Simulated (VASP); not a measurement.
# As in VASP: single point with PBEsol+D4

Aim: the single point of As with PBEsol+D4.

All numbers are computed with VASP 6.6.1; they aren't measurements. Logs are shortened: lines on timing, memory, paths and dates and some standing lists are left out, and cuts for length are marked.

**1. The cell of the first run**

The cell holds a sheet with vacuum, 2 atoms: a = 3.526 Å, b = 3.526 Å, c = 26.600 Å, α = 90.00°, β = 90.00°, γ = 120.00°.

**2. Single point, PBEsol+D4**

Input file INCAR:

```
PREC = Accurate ; ENCUT = 400
EDIFF = 1E-6 ; ISMEAR = 0
SIGMA = 0.03 ; LREAL = F
LASPH = T ; NELM = 120
ALGO = Normal ; ISIF = 2
LWAVE = F ; LCHARG = F
LDIPOL = T ; IDIPOL = 3
DIPOL = 0.5 0.5 0.289 ; GGA = PS
IVDW = 13 ; NBANDS = 12
GGA_COMPAT = F ; NELMDL = -8
```

Input file KPOINTS:

```
regular mesh
0
Gamma
  12 12 1
```

Input file POSCAR:

```
As
1.0
    3.5256610304      0.0000000000      0.0000000000
   -1.7628305152      3.0533120174      0.0000000000
    0.0000000000      0.0000000000     26.6000000028
As
2
Direct
    0.3333333333      0.6666666667      0.2632802952
    0.6666666667      0.3333333333      0.3156670732
```

Potentials or basis: VASP PAW PBE potentials, release 64 (As).

Started as:

```sh
$ cat potpaw_PBE.64/As/POTCAR > POTCAR
$ mpirun -np 1 vasp_std > vasp.out
```

OUTCAR:

```text
PREC = Accurate
   ENCUT = 400
   EDIFF = 1E-6
   ISMEAR = 0
   LREAL = F
   LASPH = T
   NELM = 120
   ISIF = 2
   GGA = PS
   IVDW = 13
   NELMDL = -8

 ion  position               nearest neighbor table
   1  0.333  0.667  0.263-   2 2.47   2 2.47   2 2.47
   2  0.667  0.333  0.316-   1 2.47   1 2.47   1 2.47

  LATTYP: Found a hexagonal cell.
 ALAT       =     3.5256610304
 C/A-ratio  =     7.5446844644

  Lattice vectors:

 A1 = (   3.5256610304,   0.0000000000,   0.0000000000)
 A2 = (  -1.7628305152,   3.0533120174,   0.0000000000)
 A3 = (   0.0000000000,   0.0000000000,  26.6000000028)

Analysis of symmetry for initial positions (statically):
=====================================================================
 Subroutine PRICEL returns:
 Original cell was already a primitive cell.

 Routine SETGRP: Setting up the symmetry group for a
 hexagonal supercell.

 Subroutine GETGRP returns: Found 12 space group operations
 (whereof  6 operations were pure point group operations)
 out of a pool of 24 trial point group operations.

The static configuration has the point symmetry C_3v.
 The point group associated with its full space group is D_3d.

Analysis of symmetry for dynamics (positions and initial velocities):
=====================================================================
 Subroutine PRICEL returns:
 Original cell was already a primitive cell.

 Routine SETGRP: Setting up the symmetry group for a
 hexagonal supercell.

 Subroutine GETGRP returns: Found 12 space group operations
 (whereof  6 operations were pure point group operations)
 out of a pool of 24 trial point group operations.

The dynamic configuration has the point symmetry C_3v.
 The point group associated with its full space group is D_3d.

 Subroutine INISYM returns: Found 12 space group operations
 (whereof  6 operations are pure point group operations),
 and found     1 'primitive' translations

----------------------------------------------------------------------------------------

                                     Primitive cell

  volume of cell :     286.3475

  direct lattice vectors                    reciprocal lattice vectors
     3.525661030  0.000000000  0.000000000     0.283634754  0.163756602  0.000000000
    -1.762830515  3.053312017  0.000000000     0.000000000  0.327513203  0.000000000
     0.000000000  0.000000000 26.600000003     0.000000000  0.000000000  0.037593985

  length of vectors
     3.525661030  3.525661030 26.600000003     0.327513203  0.327513203  0.037593985

  position of ions in fractional coordinates (direct lattice)
     0.333333333  0.666666667  0.263280295
[... 92 lines left out ...]
     AMIX_MAG =   1.60;   BMIX_MAG =  1.00
  volume/ion in A,a.u.               =     143.17       966.18
  Fermi-wavevector in a.u.,A,eV,Ry     =   0.535111  1.011213  3.895941  0.286344
  Thomas-Fermi vector in A             =   1.559825
   LORBIT       =      0    0 simple, 1 ext, 2 COOP (PROOUT), +10 PAW based schemes
   GGA     = PS    functional components
   LHFCALC =     F    Hartree Fock is set to
   AEXX    =    0.0000 exact exchange contribution
   IVDW    =    13    specifies the selected vdW correction
   LEPSILON=     F    determine dielectric tensor
   LRPA    =     F    only Hartree local field effects (RPA)
 non-spin polarized calculation
 Gauss-broadening in eV      SIGMA  =   0.03
  energy-cutoff  :      400.00
  volume of cell :      286.35
 maximum number of plane-waves:      5225
 NGX is ok and might be reduce to    24

 dipolmoment           0.000000      0.000000     -0.000006 electrons x Angstroem

 number of electron      10.0000003 magnetization

 dipolmoment           0.000000      0.000000      0.000001 electrons x Angstroem

 Free energy of the ion-electron system (eV)
  ---------------------------------------------------
  ext. energy  EPLUGINS =         0.00000000
  ---------------------------------------------------
  free energy    TOTEN  =       -10.00898509 eV

  energy without entropy =      -10.00898509  energy(sigma->0) =      -10.00898509

 E-fermi :  -3.6334     XC(G=0):  -2.0063

 val. band max:       -3.7956312774   @ k =   0.0000   0.0000   0.0000
 cond. band min:      -2.3626793364   @ k =   0.3333   0.0000   0.0000
 fundamental gap:      1.4329519409
 Fermi energy:        -3.6334107743

 k-point     1 :       0.0000    0.0000    0.0000
  band No.  band energies     occupation
      1     -17.8044      2.00000
      2     -11.2140      2.00000
      3      -4.6445      2.00000
      4      -3.7956      2.00000
      5      -3.7956      2.00000
      6      -1.6661      0.00000
      7      -0.2421      0.00000
      8      -0.2421      0.00000
      9       0.9873      0.00000
     10       1.2523      0.00000
     11       1.6441      0.00000
     12       1.9269      0.00000
[... 256 lines left out ...]
 k-point    19 :       0.3333    0.3333    0.0000
  band No.  band energies     occupation
      1     -13.9841      2.00000
      2     -13.9841      2.00000
      3      -8.5910      2.00000
      4      -6.0121      2.00000
      5      -6.0121      2.00000
      6      -2.0897      0.00000
      7       0.7345      0.00000
      8       0.7345      0.00000
      9       4.2127      0.00000
     10       5.2914      0.00000
     11       5.2915      0.00000
     12       5.9808      0.00000

------------------------ aborting loop because EDIFF is reached ----------------------------------------

 vacuum level on the upper side and lower side of the slab       (xc-potential included)        -0.007        -0.007

  DFT-D4 for vdW energy calculation

  Edisp (eV):   -0.23722

  FORCE on cell =-STRESS in cart. coord.  units (eV):
  Direction    XX          YY          ZZ          XY          YZ          ZX
  --------------------------------------------------------------------------------------
  -------------------------------------------------------------------------------------
  Total       0.11115     0.11115     0.16087     0.00000     0.00000     0.00000
  in kB       0.62189     0.62189     0.90013     0.00000     0.00000     0.00000
  external pressure =        0.71 kB  Pullay stress =        0.00 kB

 VOLUME and BASIS-vectors are now :
 -----------------------------------------------------------------------------
  energy-cutoff  :      400.00
  volume of cell :      286.35
      direct lattice vectors                 reciprocal lattice vectors
     3.525661030  0.000000000  0.000000000     0.283634754  0.163756602  0.000000000
    -1.762830515  3.053312017  0.000000000     0.000000000  0.327513203  0.000000000
     0.000000000  0.000000000 26.600000003     0.000000000  0.000000000  0.037593985

 POSITION                                       TOTAL-FORCE (eV/Angst)
 -----------------------------------------------------------------------------------
     -0.00000      2.03554      7.00326         0.000000     -0.000000     -0.119419
      1.76283      1.01777      8.39674        -0.000000      0.000000      0.119419
 -----------------------------------------------------------------------------------
    total drift:                               -0.000000     -0.000000      0.000010

  FREE ENERGIE OF THE ION-ELECTRON SYSTEM (eV)
  ---------------------------------------------------
  free  energy   TOTEN  =       -10.2462100710 eV

  energy  without entropy=      -10.2462100710  energy(sigma->0) =      -10.24621007

 vacuum level on the upper side and lower side of the slab         1.459         1.458
```

OSZICAR:

```text
N       E                     dE             d eps       ncg     rms          rms(c)
DAV:   1     0.566739292710E+02    0.56674E+02   -0.24585E+03   456   0.432E+02
DAV:   2    -0.475584216555E+01   -0.61430E+02   -0.53592E+02   764   0.886E+01
DAV:   3    -0.100403016201E+02   -0.52845E+01   -0.52731E+01   660   0.340E+01
[... 14 lines left out ...]
DAV:  18    -0.100089575944E+02   -0.12498E-04   -0.53380E-07   656   0.200E-03    0.705E-04
DAV:  19    -0.100089743646E+02   -0.16770E-04   -0.60763E-07   600   0.207E-03    0.320E-04
DAV:  20    -0.100089826802E+02   -0.83156E-05   -0.35953E-07   564   0.142E-03    0.372E-04
DAV:  21    -0.100089840896E+02   -0.14094E-05   -0.17153E-08   544   0.389E-04    0.122E-04
DAV:  22    -0.100089850857E+02   -0.99606E-06   -0.23648E-08   532   0.335E-04
   1 F= -.10246210E+02 E0= -.10246210E+02  d E =-.470614E-16
```

stdout:

```text
POSCAR found type information on POSCAR As
 POSCAR found :  1 types and       2 ions
 scaLAPACK will be used
 -----------------------------------------------------------------------------
|                                                                             |
|                                                                             |
|     You enforced a specific xc type in the INCAR file but a different       |
|     I HOPE YOU KNOW WHAT YOU ARE DOING!                                     |
|                                                                             |
 -----------------------------------------------------------------------------

 LDA part: xc-table for (Slater+PW92), standard interpolation
 POSCAR, INCAR and KPOINTS ok, starting setup
 FFT: planning ... GRIDC
 FFT: planning ... GRID_SOFT
 FFT: planning ... GRID
 WAVECAR not read
 entering main loop
```

Wall time 66 s (1 thread of Intel Xeon 8481C, shared host); peak memory 0.3 GiB.

Results:

| Item | Value |
| --- | --- |
| Free energy | -10.2462 eV |
| Largest force | 0.119 eV/Å |
| Band gap on the k mesh | 1.43 eV (least direct gap 2.13 eV) |
| Dispersion energy per atom | -0.119 eV |

Forces on the atoms (eV/Å):
```
As   0.000  0.000 -0.119
As   0.000  0.000  0.119
```

Caveat: the PAW data sets were made with another functional, which shifts forces and pressure a little.
